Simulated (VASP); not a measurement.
Wanted: the native input for a VASP 6.6.1 run.

- Task: single point
- Functional: PBE
- Potentials or basis: VASP PAW PBE potentials, release 64 (Cd, Ag)
- Cutoff: 400 eV
- k mesh: 6 × 6 × 1
- Occupations: gaussian, width 0.1 eV
- Spin: no spin polarisation
- Dipole correction: yes
- Further INCAR settings: ALGO = Normal; EDIFF = 1e-06; NBANDS = 18; NELMDL = -8

The structure of CdAg lies in POSCAR:

```
CdAg
1.0
    4.7568783973     -0.0000000029      0.0000000000
   -2.3784391962      4.1195775362      0.0000000000
    0.0000000000      0.0000000000     23.8000000000
Cd Ag
1 1
Direct
    0.3333333333      0.6666666667      0.2941176471
    0.0000000000      0.0000000000      0.2941176471
```

The cell was generated, and may not be a known phase.

The input as run:

INCAR

```
SYSTEM = CdAg
  ALGO = Normal
  DIPOL = 0.5 0.5 0.294
  EDIFF = 1E-6
  ENCUT = 400
  GGA = PE
  GGA_COMPAT = .FALSE.
  IDIPOL = 3
  ISIF = 2
  ISMEAR = 0
  LASPH = .TRUE.
  LCHARG = .FALSE.
  LDIPOL = .TRUE.
  LREAL = .FALSE.
  LWAVE = .FALSE.
  NBANDS = 18
  NELM = 120
  NELMDL = -8
  PREC = Accurate
  SIGMA = 0.1
```

KPOINTS

```
k-points
0
G
  6 6 1
  0 0 0
```

Potentials or basis: VASP PAW PBE potentials, release 64 (Cd, Ag).

Command:

```bash
$ cat potpaw_PBE.64/Cd/POTCAR potpaw_PBE.64/Ag/POTCAR > POTCAR
$ mpirun -np 1 vasp_std > vasp.out
```

Results of the run:

| Quantity | Value |
| --- | --- |
| Band gap on the k mesh | zero (an odd number of electrons rules out a gap without spin polarisation) |

Run time: 76 s on 1 thread of Intel Xeon 8481C (shared host), peak memory 0.38 GiB.
